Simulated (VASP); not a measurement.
# TiB2 (P6/mmm) in VASP: single point with PBE

Aim: the single point of TiB2 with PBE.

All numbers are computed with VASP 6.6.1; they aren't measurements. Logs are shortened: lines on timing, memory, paths and dates and some standing lists are left out, and cuts for length are marked.

### 1 The cell of the first run

The structure is hexagonal, space group P6/mmm (No. 191). Conventional cell: a = 3.029 Å, b = 3.029 Å, c = 3.228 Å, α = 90.00°, β = 90.00°, γ = 120.00°. Within 3.1 Å of Ti (site symmetry 6/mmm) lie 12 B at 2.38 Å and 6 Ti at 3.03 Å. Within 2.4 Å of B (site symmetry -6m2) lie 3 B at 1.75 Å and 6 Ti at 2.38 Å.

### 2 Single point, PBE

INCAR reads:

```
PREC = Accurate ; ENCUT = 500
EDIFF = 1E-6 ; ISMEAR = -1
SIGMA = 0.1 ; LREAL = False
LASPH = True ; NELM = 120
ALGO = Normal ; ISIF = 2
LWAVE = False ; LCHARG = True
GGA = PE ; LELF = True
LVHAR = True ; NBANDS = 16
GGA_COMPAT = False
```

KPOINTS reads:

```
Automatic mesh
0
Gamma
  11 11 9
```

POSCAR reads:

```
TiB2
1.0
    3.0292000000      0.0000000000      0.0000000000
   -1.5146000000      2.6233641500      0.0000000000
    0.0000000000      0.0000000000      3.2284000000
Ti B
1 2
Direct
    0.0000000000      0.0000000000      0.0000000000
    0.3333333333      0.6666666667      0.5000000000
    0.6666666667      0.3333333333      0.5000000000
```

Potentials or basis: VASP PAW PBE potentials, release 64 (Ti_sv, B).

Launch:

```bash
cat potpaw_PBE.64/Ti_sv/POTCAR potpaw_PBE.64/B/POTCAR > POTCAR
mpirun -np 1 vasp_std > vasp.out
```

OUTCAR:

```text
PREC = Accurate
   ENCUT = 500
   EDIFF = 1E-6
   ISMEAR = -1
   LREAL = False
   LASPH = True
   NELM = 120
   ISIF = 2
   GGA = PE

 ion  position               nearest neighbor table
   1  0.000  0.000  0.000-   2 2.38   2 2.38   3 2.38   3 2.38   2 2.38   3 2.38   2 2.38   3 2.38
                             3 2.38   3 2.38   2 2.38   2 2.38
   2  0.333  0.667  0.500-   3 1.75   3 1.75   3 1.75   1 2.38   1 2.38   1 2.38   1 2.38   1 2.38
                             1 2.38
   3  0.667  0.333  0.500-   2 1.75   2 1.75   2 1.75   1 2.38   1 2.38   1 2.38   1 2.38   1 2.38
                             1 2.38

  LATTYP: Found a hexagonal cell.
 ALAT       =     3.0292000000
 C/A-ratio  =     1.0657599366

  Lattice vectors:

 A1 = (   3.0292000000,   0.0000000000,   0.0000000000)
 A2 = (  -1.5146000000,   2.6233641500,   0.0000000000)
 A3 = (   0.0000000000,   0.0000000000,   3.2284000000)

Analysis of symmetry for initial positions (statically):
=====================================================================
 Subroutine PRICEL returns:
 Original cell was already a primitive cell.

 Routine SETGRP: Setting up the symmetry group for a
 hexagonal supercell.

 Subroutine GETGRP returns: Found 24 space group operations
 (whereof 24 operations were pure point group operations)
 out of a pool of 24 trial point group operations.

The static configuration has the point symmetry D_6h.

Analysis of symmetry for dynamics (positions and initial velocities):
=====================================================================
 Subroutine PRICEL returns:
 Original cell was already a primitive cell.

 Routine SETGRP: Setting up the symmetry group for a
 hexagonal supercell.

 Subroutine GETGRP returns: Found 24 space group operations
 (whereof 24 operations were pure point group operations)
 out of a pool of 24 trial point group operations.

The dynamic configuration has the point symmetry D_6h.

 Subroutine INISYM returns: Found 24 space group operations
 (whereof 24 operations are pure point group operations),
 and found     1 'primitive' translations

----------------------------------------------------------------------------------------

                                     Primitive cell

  volume of cell :      25.6551

  direct lattice vectors                    reciprocal lattice vectors
     3.029200000  0.000000000  0.000000000     0.330120164  0.190594966  0.000000000
    -1.514600000  2.623364150  0.000000000     0.000000000  0.381189931  0.000000000
     0.000000000  0.000000000  3.228400000     0.000000000  0.000000000  0.309750960

  length of vectors
     3.029200000  3.029199997  3.228400000     0.381189931  0.381189931  0.309750960

  position of ions in fractional coordinates (direct lattice)
     0.000000000  0.000000000  0.000000000
     0.333333333  0.666666667  0.500000000
     0.666666667  0.333333333  0.500000000

  ion indices of the primitive-cell ions
   primitive index   ion index
                 1           1
                 2           2
                 3           3

----------------------------------------------------------------------------------------

 KPOINTS: Automatic mesh

Automatic generation of k-mesh.
 Grid dimensions read from file:
 generate k-points for:   11   11    9

 Generating k-lattice:

  Cartesian coordinates                     Fractional coordinates (reciprocal lattice)
     0.030010924  0.017326815  0.000000000     0.090909091  0.000000000  0.000000000
     0.000000000  0.034653630  0.000000000     0.000000000  0.090909091  0.000000000
     0.000000000  0.000000000  0.034416773     0.000000000  0.000000000  0.111111111

  Length of vectors
     0.034653630  0.034653630  0.034416773

  Shift w.r.t. Gamma in fractional coordinates (k-lattice)
     0.000000000  0.000000000  0.000000000

 Subroutine IBZKPT returns following result:
 ===========================================

 Found     80 irreducible k-points:

 Following reciprocal coordinates:
            Coordinates               Weight
  0.000000  0.000000  0.000000      1.000000
  0.090909  0.000000  0.000000      6.000000
  0.181818  0.000000  0.000000      6.000000
  0.272727  0.000000  0.000000      6.000000
  0.363636  0.000000  0.000000      6.000000
  0.454545  0.000000  0.000000      6.000000
[... 16 lines left out ...]
  0.090909  0.090909  0.111111     12.000000
  0.181818  0.090909  0.111111     24.000000
 [... further k-points ...]
   k-points           NKPTS =     80   k-points in BZ     NKDIM =     80   number of bands    NBANDS=     16
   number of dos      NEDOS =    301   number of ions     NIONS =      3
   total plane-waves  NPLWV =  13824
   dimension x,y,z NGX =    24 NGY =   24 NGZ =   24
   dimension x,y,z NGXF=    48 NGYF=   48 NGZF=   48
   ions per type =               1   2
   NGX,Y,Z   is equivalent  to a cutoff of  13.17, 13.17, 12.36 a.u.
   NGXF,Y,Z  is equivalent  to a cutoff of  26.34, 26.34, 24.72 a.u.
 SYSTEM =  unknown system
   PREC   = accura    normal or accurate (medium, high low for compatibility)
   ISTART =      0    job   : 0-new  1-cont  2-samecut
   ICHARG =      2    charge: 1-file 2-atom 10-const
   ISPIN  =      1    spin polarized calculation?
   LNONCOLLINEAR =      F non collinear calculations
   LSORBIT =      F    spin-orbit coupling
   LASPH  =      T    aspherical Exc in radial PAW
   ENCUT  =  500.0 eV  36.75 Ry    6.06 a.u.   5.52  5.52  5.89*2*pi/ulx,y,z
   NELM   =    120;   NELMIN=  2; NELMDL= -5     # of ELM steps
   EDIFF  = 0.1E-05   stopping-criterion for ELM
   LREAL  =      F    real-space projection
   EDIFFG = 0.1E-04   stopping-criterion for IOM
   NSW    =      0    number of steps for IOM
   IBRION =     -1    ionic relax: 0-MD 1-quasi-New 2-CG
   NFREE  =      0    steps in history (QN), initial steepest desc. (CG)
   ISIF   =      2    stress and relaxation
   ISYM   =      2    0-nonsym 1-usesym 2-fastsym
   POTIM  = 0.5000    time-step for ionic-motion
   TEBEG  =    0.0;   TEEND  =   0.0 temperature during run
   PSTRESS=    0.0 pullay stress
   NELECT =      18.0000    total number of electrons
   NUPDOWN=      -1.0000    fix difference up-down
   EMIN   =  10.00;   EMAX   =-10.00  energy-range for DOS
   EFERMI =   0.00;   METHOD = LEGACY
   ISMEAR =    -1;   SIGMA  =   0.10  broadening in eV -4-tet -1-fermi 0-gaus
   EFERMI_NEDOS =   21; number of points for ismear=-14 and -15
   IALGO  =     38    algorithm
   IMIX   =      4    mixing-type and parameters
     AMIX     =   0.40;   BMIX     =  1.00
     AMIX_MAG =   1.60;   BMIX_MAG =  1.00
  volume/ion in A,a.u.               =       8.55        57.71
  Fermi-wavevector in a.u.,A,eV,Ry     =   1.454703  2.748990 28.792122  2.116161
  Thomas-Fermi vector in A             =   2.571823
   LORBIT       =      0    0 simple, 1 ext, 2 COOP (PROOUT), +10 PAW based schemes
   GGA     = PE    functional components
   LHFCALC =     F    Hartree Fock is set to
   AEXX    =    0.0000 exact exchange contribution
   IVDW    =     0    specifies the selected vdW correction
   LEPSILON=     F    determine dielectric tensor
   LRPA    =     F    only Hartree local field effects (RPA)
 non-spin polarized calculation
  energy-cutoff  :      500.00
  volume of cell :       25.66
 maximum number of plane-waves:       678
 NGX is ok and might be reduce to    24

 number of electron      18.0000002 magnetization

 Free energy of the ion-electron system (eV)
  ---------------------------------------------------
  ext. energy  EPLUGINS =         0.00000000
  ---------------------------------------------------
  free energy    TOTEN  =       -24.43457259 eV

  energy without entropy =      -24.42234248  energy(sigma->0) =      -24.42845753

 E-fermi :   9.9686     XC(G=0): -12.7686

 val. band max:        9.9553752551   @ k =   0.1818   0.1818   0.1111
 cond. band min:       9.9888490859   @ k =   0.0909   0.0000   0.3333
 fundamental gap:      0.0334738307
 Fermi energy:         9.9686082697

 k-point     1 :       0.0000    0.0000    0.0000
  band No.  band energies     occupation
      1     -46.9594      2.00000
      2     -23.3097      2.00000
      3     -22.9966      2.00000
      4     -22.9966      2.00000
      5      -3.5081      2.00000
      6       7.3982      2.00000
[... 8 lines left out ...]
     15      15.7686      0.00000
     16      16.9203      0.00000

 k-point     2 :       0.0909    0.0000    0.0000
  band No.  band energies     occupation
      1     -46.9551      2.00000
      2     -23.3042      2.00000
      3     -23.0296      2.00000
      4     -23.0041      2.00000
      5      -3.3491      2.00000
      6       6.9434      2.00000
[... 8 lines left out ...]
     15      16.6936      0.00000
     16      17.4274      0.00000

 k-point     3 :       0.1818    0.0000    0.0000
  band No.  band energies     occupation
      1     -46.9436      2.00000
      2     -23.2896      2.00000
      3     -23.1172      2.00000
      4     -23.0241      2.00000
      5      -2.8830      2.00000
      6       5.8059      2.00000
[... 8 lines left out ...]
     15      18.0484      0.00000
     16      18.5379      0.00000

 k-point     4 :       0.2727    0.0000    0.0000
  band No.  band energies     occupation
      1     -46.9284      2.00000
      2     -23.2703      2.00000
      3     -23.2302      2.00000
      4     -23.0501      2.00000
      5      -2.1380      2.00000
      6       4.3657      2.00000
[... 8 lines left out ...]
     15      17.2376      0.00000
     16      19.1477      0.00000
[... 324 lines left out ...]
 k-point    22 :       0.4545    0.0000    0.1111
  band No.  band energies     occupation
      1     -46.9045      2.00000
      2     -23.3887      2.00000
      3     -23.2626      2.00000
      4     -23.0855      2.00000
      5       0.1005      2.00000
      6       1.4256      2.00000
[... 8 lines left out ...]
     15      18.1151      0.00000
     16      19.1878      0.00000

 k-point    23 :       0.0909    0.0909    0.1111
  band No.  band energies     occupation
      1     -46.9455      2.00000
      2     -23.3172      2.00000
      3     -23.0855      2.00000
      4     -23.0178      2.00000
      5      -2.8873      2.00000
      6       6.3106      2.00000
[... 8 lines left out ...]
     15      17.5843      0.00000
     16      17.7725      0.00000

 k-point    24 :       0.1818    0.0909    0.1111
  band No.  band energies     occupation
      1     -46.9321      2.00000
      2     -23.2995      2.00000
      3     -23.1801      2.00000
      4     -23.0457      2.00000
      5      -2.2991      2.00000
      6       5.1022      2.00000
[... 8 lines left out ...]
     15      17.8605      0.00000
     16      18.9895      0.00000

 [... further k-points ...]
[... 5 lines left out ...]
  --------------------------------------------------------------------------------------
  -------------------------------------------------------------------------------------
  Total        0.1278024      0.1278024     -0.0273746      0.0000000     -0.0000000     -0.0000000
  in kB        7.9813360      7.9813360     -1.7095588      0.0000000     -0.0000000     -0.0000000
  external PRESSURE =       4.7510377 kB  Pullay stress =       0.0000000 kB

 VOLUME and BASIS-vectors are now :
 -----------------------------------------------------------------------------
  energy-cutoff  :      500.00
  volume of cell :       25.66
      direct lattice vectors                 reciprocal lattice vectors
     3.029200000  0.000000000  0.000000000     0.330120164  0.190594966  0.000000000
    -1.514600000  2.623364150  0.000000000     0.000000000  0.381189931  0.000000000
     0.000000000  0.000000000  3.228400000     0.000000000  0.000000000  0.309750960

 POSITION                                       TOTAL-FORCE (eV/Angst)
 -----------------------------------------------------------------------------------
      0.00000      0.00000      0.00000        -0.000000     -0.000000      0.000000
     -0.00000      1.74891      1.61420         0.000000     -0.000000      0.000000
      1.51460      0.87445      1.61420        -0.000000      0.000000      0.000000
 -----------------------------------------------------------------------------------
    total drift:                               -0.000000      0.000000      0.000000

  FREE ENERGIE OF THE ION-ELECTRON SYSTEM (eV)
  ---------------------------------------------------
  free  energy   TOTEN  =       -24.4345725903 eV

  energy  without entropy=      -24.4223424760  energy(sigma->0) =      -24.42845753
```

Run time: 16 s. Hardware: 1 thread of Intel Xeon (Emerald Rapids), shared host; peak memory 0.16 GiB.

What came out:

```yaml
Free_energy: -24.4346 eV
Pressure: 0.5 GPa
Band_gap_on_the_k_mesh: zero (bands 9 and 10 overlap by 0.45 eV)
```

The gap in the log of VASP goes by the Fermi energy; the results here count the filled bands.